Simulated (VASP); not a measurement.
The system is WCF.

```xyz
6
Lattice="3.8349 0.0000 0.0000 -1.9175 3.3211 0.0000 0.0000 0.0000 6.9397" Properties=species:S:1:pos:R:3 pbc="T T T"
W     0.0000    2.2141    1.7349
W     1.9175    1.1070    5.2047
C     0.0000    2.2141    5.2047
C     1.9175    1.1070    1.7349
F     0.0000    0.0000    0.0000
F     0.0000    0.0000    3.4698
```

The cell was generated, and may not be a known phase.

Base run:

- Program: VASP 6.6.1
- Functional: PBE
- Potentials or basis: VASP PAW PBE potentials, release 64 (W_sv, C, F)
- Cutoff: 600 eV
- k mesh: 6 × 6 × 4
- Occupations: gaussian, width 0.1 eV
- Spin: no spin polarisation

Its results: pressure -31.8 GPa.

**Question.** The run is repeated on the same cell with these changes: spin from no spin polarisation to collinear spin; further incar settings from ALGO = Normal; EDIFF = 1e-06; NBANDS = 34 to ALGO = Normal; EDIFF = 1e-06; NBANDS = 38. What comes out?

**Answer.** Pressure -30.8 GPa; net moment 1.78 μB per cell; site moments W +0.91; C -0.12; F -0.01 μB.

Caveats: the stress differs along the axes, from -40 to -16 GPa (at least some runs); the stress differs along the axes, from -39 to -14 GPa (at least some runs).

Of two timed runs behind this (PBE single point; inputs of 6 atoms), the shorter took 59 s of wall time and the longer 2 min, on one MPI rank of Intel Xeon 8259CL. Launch command: `mpirun -np 1 vasp_std > vasp.out`. The hosts were shared with other jobs.
